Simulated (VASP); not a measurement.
# Co in VASP: notebook

The runs below take Co through single point, with LDA, PBEsol, PBEsol+D4, RPBE+D4, revPBE+D4.

All numbers are computed with VASP 6.6.1; they aren't measurements. Logs are shortened: lines on timing, memory, paths and dates and some standing lists are left out, and cuts for length are marked.

## Step 1: The cell of the first run

The structure is trigonal, space group P-3m1 (No. 164). Conventional cell: a = 2.536 Å, b = 2.536 Å, c = 4.143 Å, α = 90.00°, β = 90.00°, γ = 120.00°. Within 3.3 Å of Co (site symmetry 3m) lie 12 Co at 2.47 to 2.60 Å.

## Step 2: Single point, LDA, collinear spin, ferromagnetic start (11.54 Å³/atom)

Input file INCAR:

```
SYSTEM = Co
  ALGO = Fast
  EDIFF = 1E-7
  ENCUT = 520
  GGA = CA
  ISIF = 2
  ISMEAR = -1
  ISPIN = 2
  LASPH = .TRUE.
  LCHARG = .FALSE.
  LMAXMIX = 4
  LORBIT = 11
  LREAL = .FALSE.
  LWAVE = .FALSE.
  MAGMOM = 2 2
  NBANDS = 20
  NELM = 150
  PREC = Accurate
  SIGMA = 0.05
```

Input file KPOINTS:

```
k-points
0
G
  12 12 7
  0 0 0
```

Input file POSCAR:

```
Co
1.0
    2.5361491194      0.0000000000      0.0000000000
   -1.2680745597      2.1963695652      0.0000000000
    0.0000000000      0.0000000000      4.1429820789
Co
2
Direct
    0.3333333333      0.6666666667      0.7401390000
    0.6666666667      0.3333333333      0.2598610000
```

Potentials or basis: VASP PAW LDA potentials, release 64 (Co).

Run with:

```console
cat potpaw_LDA.64/Co/POTCAR > POTCAR
mpirun -np 1 vasp_std > vasp.out
```

OUTCAR:

```text
SYSTEM = Co
   EDIFF = 1E-7
   ENCUT = 520
   GGA = CA
   ISIF = 2
   ISMEAR = -1
   ISPIN = 2
   LASPH = .TRUE.
   LORBIT = 11
   LREAL = .FALSE.
   NELM = 150
   PREC = Accurate

 ion  position               nearest neighbor table
   1  0.333  0.667  0.740-   2 2.47   2 2.47   2 2.47   2 2.60   2 2.60   2 2.60
   2  0.667  0.333  0.260-   1 2.47   1 2.47   1 2.47   1 2.60   1 2.60   1 2.60

  LATTYP: Found a hexagonal cell.
 ALAT       =     2.5361491194
 C/A-ratio  =     1.6335719565

  Lattice vectors:

 A1 = (   2.5361491194,   0.0000000000,   0.0000000000)
 A2 = (  -1.2680745597,   2.1963695652,   0.0000000000)
 A3 = (   0.0000000000,   0.0000000000,   4.1429820789)

Analysis of symmetry for initial positions (statically):
=====================================================================
 Subroutine PRICEL returns:
 Original cell was already a primitive cell.

 Routine SETGRP: Setting up the symmetry group for a
 hexagonal supercell.

 Subroutine GETGRP returns: Found 12 space group operations
 (whereof 12 operations were pure point group operations)
 out of a pool of 24 trial point group operations.

The static configuration has the point symmetry D_3d.

Analysis of symmetry for dynamics (positions and initial velocities):
=====================================================================
 Subroutine PRICEL returns:
 Original cell was already a primitive cell.

 Routine SETGRP: Setting up the symmetry group for a
 hexagonal supercell.

 Subroutine GETGRP returns: Found 12 space group operations
 (whereof 12 operations were pure point group operations)
 out of a pool of 24 trial point group operations.

The dynamic configuration has the point symmetry D_3d.

Analysis of structural, dynamic, and magnetic symmetry:
=====================================================================
 Subroutine PRICEL returns:
 Original cell was already a primitive cell.

 Routine SETGRP: Setting up the symmetry group for a
 hexagonal supercell.

 Subroutine GETGRP returns: Found 12 space group operations
 (whereof 12 operations were pure point group operations)
 out of a pool of 24 trial point group operations.

The overall configuration has the point symmetry D_3d.

 Subroutine INISYM returns: Found 12 space group operations
 (whereof 12 operations are pure point group operations),
 and found     1 'primitive' translations

----------------------------------------------------------------------------------------

                                     Primitive cell

  volume of cell :      23.0777

  direct lattice vectors                    reciprocal lattice vectors
     2.536149119  0.000000000  0.000000000     0.394298581  0.227648392  0.000000000
    -1.268074560  2.196369565  0.000000000     0.000000000  0.455296784  0.000000000
     0.000000000  0.000000000  4.142982079     0.000000000  0.000000000  0.241372031

  length of vectors
     2.536149119  2.536149119  4.142982079     0.455296784  0.455296784  0.241372031

  position of ions in fractional coordinates (direct lattice)
     0.333333333  0.666666667  0.740139000
     0.666666667  0.333333333  0.259861000

  ion indices of the primitive-cell ions
   primitive index   ion index
                 1           1
                 2           2

----------------------------------------------------------------------------------------

 KPOINTS: k-points

Automatic generation of k-mesh.
 Grid dimensions read from file:
 generate k-points for:   12   12    7

 Generating k-lattice:

  Cartesian coordinates                     Fractional coordinates (reciprocal lattice)
     0.032858215  0.018970699  0.000000000     0.083333333  0.000000000  0.000000000
     0.000000000  0.037941399  0.000000000     0.000000000  0.083333333  0.000000000
     0.000000000  0.000000000  0.034481719     0.000000000  0.000000000  0.142857143

  Length of vectors
     0.037941399  0.037941399  0.034481719

  Shift w.r.t. Gamma in fractional coordinates (k-lattice)
     0.000000000  0.000000000  0.000000000

 Subroutine IBZKPT returns following result:
 ===========================================

 Found    112 irreducible k-points:

 Following reciprocal coordinates:
            Coordinates               Weight
  0.000000  0.000000  0.000000      1.000000
  0.083333 -0.000000  0.000000      6.000000
  0.166667 -0.000000  0.000000      6.000000
  0.250000  0.000000  0.000000      6.000000
  0.333333 -0.000000  0.000000      6.000000
  0.416667 -0.000000  0.000000      6.000000
[... 16 lines left out ...]
  0.166667 -0.000000  0.142857      6.000000
  0.000000  0.166667  0.142857      6.000000
 [... further k-points ...]
   k-points           NKPTS =    112   k-points in BZ     NKDIM =    112   number of bands    NBANDS=     20
   number of dos      NEDOS =    301   number of ions     NIONS =      2
   total plane-waves  NPLWV =  12800
   dimension x,y,z NGX =    20 NGY =   20 NGZ =   32
   dimension x,y,z NGXF=    40 NGYF=   40 NGZF=   64
   ions per type =               2
   NGX,Y,Z   is equivalent  to a cutoff of  13.11, 13.11, 12.84 a.u.
   NGXF,Y,Z  is equivalent  to a cutoff of  26.22, 26.22, 25.68 a.u.
 SYSTEM =  Co
   PREC   = accura    normal or accurate (medium, high low for compatibility)
   ISTART =      0    job   : 0-new  1-cont  2-samecut
   ICHARG =      2    charge: 1-file 2-atom 10-const
   ISPIN  =      2    spin polarized calculation?
   LNONCOLLINEAR =      F non collinear calculations
   LSORBIT =      F    spin-orbit coupling
   LASPH  =      T    aspherical Exc in radial PAW
   ENCUT  =  520.0 eV  38.22 Ry    6.18 a.u.   4.72  4.72  7.70*2*pi/ulx,y,z
   NELM   =    150;   NELMIN=  2; NELMDL= -5     # of ELM steps
   EDIFF  = 0.1E-06   stopping-criterion for ELM
   LREAL  =      F    real-space projection
   EDIFFG = 0.1E-05   stopping-criterion for IOM
   NSW    =      0    number of steps for IOM
   IBRION =     -1    ionic relax: 0-MD 1-quasi-New 2-CG
   NFREE  =      0    steps in history (QN), initial steepest desc. (CG)
   ISIF   =      2    stress and relaxation
   ISYM   =      2    0-nonsym 1-usesym 2-fastsym
   POTIM  = 0.5000    time-step for ionic-motion
   TEBEG  =    0.0;   TEEND  =   0.0 temperature during run
   PSTRESS=    0.0 pullay stress
   NELECT =      18.0000    total number of electrons
   NUPDOWN=      -1.0000    fix difference up-down
   EMIN   =  10.00;   EMAX   =-10.00  energy-range for DOS
   EFERMI =   0.00;   METHOD = LEGACY
   ISMEAR =    -1;   SIGMA  =   0.05  broadening in eV -4-tet -1-fermi 0-gaus
   EFERMI_NEDOS =   21; number of points for ismear=-14 and -15
   IALGO  =     68    algorithm
   IMIX   =      4    mixing-type and parameters
     AMIX     =   0.40;   BMIX     =  1.00
     AMIX_MAG =   1.60;   BMIX_MAG =  1.00
  volume/ion in A,a.u.               =      11.54        77.87
  Fermi-wavevector in a.u.,A,eV,Ry     =   1.506958  2.847738 30.897789  2.270923
  Thomas-Fermi vector in A             =   2.617607
   LORBIT       =     11    0 simple, 1 ext, 2 COOP (PROOUT), +10 PAW based schemes
   GGA     = CA    functional components
   LHFCALC =     F    Hartree Fock is set to
   AEXX    =    0.0000 exact exchange contribution
   IVDW    =     0    specifies the selected vdW correction
   LEPSILON=     F    determine dielectric tensor
   LRPA    =     F    only Hartree local field effects (RPA)
 spin polarized calculation
 RMM-DIIS sequential band-by-band and
  energy-cutoff  :      520.00
  volume of cell :       23.08
 maximum number of plane-waves:       640
 NGX is ok and might be reduce to    20

 number of electron      17.9999995 magnetization       3.2269306

 Free energy of the ion-electron system (eV)
  ---------------------------------------------------
  ext. energy  EPLUGINS =         0.00000000
  ---------------------------------------------------
  free energy    TOTEN  =       -15.92777006 eV

  energy without entropy =      -15.91055746  energy(sigma->0) =      -15.91916376

 E-fermi :   9.0597     XC(G=0): -13.3760

 val. band max:        9.0588188155   @ k =  -0.1667   0.4167   0.4286
 cond. band min:       9.0627180683   @ k =  -0.0833   0.5000   0.4286
 fundamental gap:      0.0038992528
 Fermi energy:         9.0596739676

 spin component 1

 k-point     1 :       0.0000    0.0000    0.0000
  band No.  band energies     occupation
      1       0.5007      1.00000
      2       4.2469      1.00000
      3       6.6174      1.00000
      4       6.6779      1.00000
      5       6.6779      1.00000
      6       6.9428      1.00000
[... 12 lines left out ...]
     19      34.0736      0.00000
     20      34.0736      0.00000
[... 507 lines left out ...]
 k-point    24 :       0.0000    0.1667    0.1429
  band No.  band energies     occupation
      1       1.5917      1.00000
      2       4.7300      1.00000
      3       6.1944      1.00000
      4       6.3717      1.00000
      5       6.6299      1.00000
      6       6.9567      1.00000
[... 12 lines left out ...]
     19      34.4853      0.00000
     20      35.4449      0.00000

 [... further k-points ...]

 spin component 2

 k-point     1 :       0.0000    0.0000    0.0000
  band No.  band energies     occupation
      1       0.6738      1.00000
      2       5.1679      1.00000
      3       8.0705      1.00000
      4       8.1575      1.00000
      5       8.1575      1.00000
      6       8.4487      1.00000
[... 12 lines left out ...]
     19      34.4929      0.00000
     20      34.4929      0.00000
[... 507 lines left out ...]
 k-point    24 :       0.0000    0.1667    0.1429
  band No.  band energies     occupation
      1       1.7746      1.00000
      2       5.6350      1.00000
      3       7.3525      1.00000
      4       7.6362      1.00000
      5       8.0832      1.00000
      6       8.4592      0.99999
[... 12 lines left out ...]
     19      34.8109      0.00000
     20      35.8314      0.00000

 [... further k-points ...]

------------------------ aborting loop because EDIFF is reached ----------------------------------------

  FORCE on cell =-STRESS in cart. coord.  units (eV):
  Direction    XX          YY          ZZ          XY          YZ          ZX
  --------------------------------------------------------------------------------------
  -------------------------------------------------------------------------------------
  Total       -3.7756224     -3.7756224     -4.1414556      0.0000000      0.0000000      0.0000000
  in kB     -262.1234513   -262.1234513   -287.5215052      0.0000000      0.0000000      0.0000000
  external PRESSURE =    -270.5894693 kB  Pullay stress =       0.0000000 kB

 VOLUME and BASIS-vectors are now :
 -----------------------------------------------------------------------------
  energy-cutoff  :      520.00
  volume of cell :       23.08
      direct lattice vectors                 reciprocal lattice vectors
     2.536149119  0.000000000  0.000000000     0.394298581  0.227648392  0.000000000
    -1.268074560  2.196369565  0.000000000     0.000000000  0.455296784  0.000000000
     0.000000000  0.000000000  4.142982079     0.000000000  0.000000000  0.241372031

 POSITION                                       TOTAL-FORCE (eV/Angst)
 -----------------------------------------------------------------------------------
     -0.00000      1.46425      3.06638         0.000000     -0.000000      0.234320
      1.26807      0.73212      1.07660        -0.000000      0.000000     -0.234320
 -----------------------------------------------------------------------------------
    total drift:                               -0.000000      0.000000      0.000000

  FREE ENERGIE OF THE ION-ELECTRON SYSTEM (eV)
  ---------------------------------------------------
  free  energy   TOTEN  =       -15.9277700586 eV

  energy  without entropy=      -15.9105574628  energy(sigma->0) =      -15.91916376

 total charge

# of ion       s       p       d       tot
------------------------------------------
    1        0.466   0.467   7.244   8.177
    2        0.466   0.467   7.244   8.177
--------------------------------------------------
tot          0.932   0.934  14.488  16.354

 magnetization (x)

# of ion       s       p       d       tot
------------------------------------------
    1       -0.012  -0.037   1.673   1.624
    2       -0.012  -0.037   1.673   1.624
--------------------------------------------------
tot         -0.024  -0.074   3.346   3.248
```

Run time: 80 s. Hardware: 1 thread of AMD EPYC 7R13 (Zen 3), shared host; peak memory 0.15 GiB.

What came out:

| Item | Value |
| --- | --- |
| Free energy | -15.9278 eV |
| Pressure | -27.1 GPa |
| Largest force | 0.234 eV/Å |
| Net moment | 3.23 μB per cell |
| Site moments | Co +1.62 μB |
| Valence electrons inside the program's atomic spheres | Co 8.18 |

Forces on the atoms (eV/Å):
```
Co   0.000  0.000  0.234
Co   0.000  0.000 -0.234
```

Stress tensor (GPa, compression positive):
```
-26.21   0.00   0.00
  0.00 -26.21   0.00
  0.00   0.00 -28.75
```

Levels at points of the mesh, in eV from the Fermi level:
Spin up:
```tsv
k point	band 7	band 8	band 9	band 10	band 11	band 12	band 13	band 14	band 15	band 16
(0.00, 0.00, 0.00)	-2.12	-1.72	-1.72	-0.73	-0.73	-0.12	5.71	21.57	23.56	23.56
(0.50, 0.00, 0.00)	-2.02	-0.61	-0.57	-0.45	1.25	3.12	9.01	9.87	12.09	13.20
```
Spin down:
```csv
k point,band 4,band 5,band 6,band 7,band 8,band 9,band 10,band 11
"(0.00, 0.00, 0.00)",-0.90,-0.90,-0.61,-0.61,-0.12,-0.12,0.05,0.94
"(0.50, 0.00, 0.00)",-1.56,-1.02,-0.96,-0.60,1.07,1.15,1.23,2.40
```

Caveat: the cell stands under tension.

## Step 3: Single point, PBEsol, collinear spin, ferromagnetic start (11.54 Å³/atom)

Input file INCAR:

```
PREC = Accurate
ENCUT = 520
EDIFF = 1E-6
ISMEAR = -1
SIGMA = 0.05
LREAL = F
LASPH = T
NELM = 150
ALGO = Normal
ISIF = 2
LWAVE = F
LCHARG = T
ISPIN = 2
MAGMOM = 2 2
LORBIT = 11
LMAXMIX = 4
GGA = PS
LELF = T
LVHAR = T
NBANDS = 20
```

Input file KPOINTS:

```
regular mesh
0
Gamma
  12 12 7
```

POSCAR is that of step 2.

Potentials or basis: VASP PAW PBE potentials, release 64 (Co).

Run with:

```console
cat potpaw_PBE.64/Co/POTCAR > POTCAR
mpirun -np 1 vasp_std > vasp.out
```

Run time: 64 s. Hardware: 1 thread of AMD EPYC 7R13 (Zen 3), shared host; peak memory 0.17 GiB.

It converged, with:

```
Free energy                                           : -15.2948 eV
Pressure                                              : -19.6 GPa
Largest force                                         : 0.262 eV/Å
Net moment                                            : 3.34 μB per cell
Site moments                                          : Co +1.69 μB
Valence electrons inside the program's atomic spheres : Co 8.16
```

Forces on the atoms (eV/Å):
```
Co   0.000  0.000  0.262
Co   0.000  0.000 -0.262
```

Stress tensor (GPa, compression positive):
```
-18.80   0.00   0.00
  0.00 -18.80   0.00
  0.00   0.00 -21.06
```

Levels at points of the mesh, in eV from the Fermi level:
Spin up:
```
           k point  band 8  band 9  band 10  band 11  band 12  band 13  band 14  band 15
(0.00, 0.00, 0.00)   -1.90   -1.90    -0.93    -0.93    -0.20     5.59    21.49    23.55
(0.50, 0.00, 0.00)   -0.79   -0.78    -0.63     1.11     2.99     8.94     9.81    11.96
```
Spin down:
```csv
k point,band 3,band 4,band 5,band 6,band 7,band 8,band 9,band 10,band 11,band 12
"(0.00, 0.00, 0.00)",-0.97,-0.86,-0.86,-0.58,-0.58,-0.17,-0.07,-0.07,0.99,0.99
"(0.50, 0.00, 0.00)",-2.98,-1.69,-0.98,-0.95,-0.58,1.12,1.21,1.27,2.37,4.01
```

Caveat: the cell stands under tension; the PAW data sets were made with another functional, which shifts forces and pressure a little.

## Step 4: Single point, PBEsol+D4, collinear spin, ferromagnetic start

This run uses another cell than the first one, of 10.21 Å³/atom.

Input file INCAR:

```
ALGO = Normal
EDIFF = 1E-7
ENCUT = 520
GGA = PS
ISIF = 2
ISMEAR = -1
ISPIN = 2
IVDW = 13
LASPH = T
LCHARG = F
LMAXMIX = 4
LORBIT = 11
LREAL = F
LWAVE = F
MAGMOM = 2 2
NBANDS = 20
NELM = 150
PREC = Accurate
SIGMA = 0.05
```

Input file KPOINTS:

```
k-points
0
Gamma
  12 12 7
```

Input file POSCAR:

```
Co
1.0
    2.4446376937      0.0000000000      0.0000000000
   -1.2223188469      2.1171183458      0.0000000000
    0.0000000000      0.0000000000      3.9451296148
Co
2
Direct
    0.3333333333      0.6666666667      0.7500005541
    0.6666666667      0.3333333333      0.2499994459
```

Run with:

```console
cat potpaw_PBE.64/Co/POTCAR > POTCAR
mpirun -np 1 vasp_std > vasp.out
```

It took 45 s on 1 thread of Intel Xeon Platinum 8488C (Sapphire Rapids), shared host; peak memory 0.16 GiB.

The run converged. Its results:

```yaml
Free_energy: -15.9947 eV
Pressure: -1.0 GPa
Net_moment: 3.07 μB per cell
Site_moments: Co +1.54 μB
Valence_electrons_inside_the_program's_atomic_spheres: Co 8.40
Dispersion_energy_per_atom: -0.260 eV
```

Levels at points of the mesh, in eV from the Fermi level:
Spin up:
| k point | band 6 | band 7 | band 8 | band 9 | band 10 | band 11 | band 12 | band 13 | band 14 | band 15 |
| --- | --- | --- | --- | --- | --- | --- | --- | --- | --- | --- |
| (0.00, 0.00, 0.00) | -2.28 | -2.28 | -1.90 | -1.90 | -0.68 | -0.68 | -0.13 | 6.94 | 22.41 | 25.57 |
| (0.50, 0.00, 0.00) | -2.55 | -2.19 | -0.54 | -0.42 | -0.37 | 1.49 | 3.63 | 10.16 | 10.88 | 13.32 |
Spin down:
```
           k point  band 4  band 5  band 6  band 7  band 8  band 9  band 10  band 11
(0.00, 0.00, 0.00)   -1.09   -1.09   -0.69   -0.69   -0.24   -0.24    -0.11     1.10
(0.50, 0.00, 0.00)   -1.97   -1.27   -1.15   -0.70    1.24    1.39     1.42     2.72
```

Caveat: the PAW data sets were made with another functional, which shifts forces and pressure a little.

(Continued in part 2 of 2.)
